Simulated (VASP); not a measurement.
Runs of VASP 6.6.1 on CsCl. It takes space group F-43m (No. 216, cubic). Conventional cell: a = 7.811 Å, b = 7.811 Å, c = 7.811 Å, α = 90.00°, β = 90.00°, γ = 90.00°. Cs (site symmetry -43m) has 4 Cl at 3.38 Å within 4.4 Å. Within 4.4 Å of Cl (site symmetry -43m) lie 4 Cs at 3.38 Å. 

```tsv
level	spin	cutoff (eV)	gap on the mesh (eV)	pressure (GPa)
PBE	off	500	4.33	0.0
r2SCAN	off	550	4.93	0.0
PBEsol	off	500	4.40	(a)
PBE	non-collinear, zero start, SOC	500	-	0.0
```

Alike in all rows: task single point; potentials or basis VASP PAW PBE potentials, release 64 (Cs_sv, Cl); cell as given; k mesh 4 × 4 × 4; smearing gaussian 0.01 eV.

Problem. Estimate the missing entries.

Solution. (a) -0.5.

Caveats: the structure was generated, so it needn't be the stable form of CsCl; spin-orbit coupling is left out, which moves the levels of the heavy elements (at least some runs); the PAW data sets were made with another functional, which shifts forces and pressure a little (at least some runs).

A k mesh can miss the band edges, and rows without SOC leave out spin-orbit coupling on Cs.

Wall time of the runs with 2 atoms in the input: PBEsol single point, 30 s; PBE single point, 30 s; r2SCAN single point, 2.7 min; PBE single point with spin-orbit coupling, 2.7 min. They ran on one MPI rank of Intel Xeon 8259CL. This isn't a like-for-like benchmark. The hosts were shared with other jobs, which can slow a run.
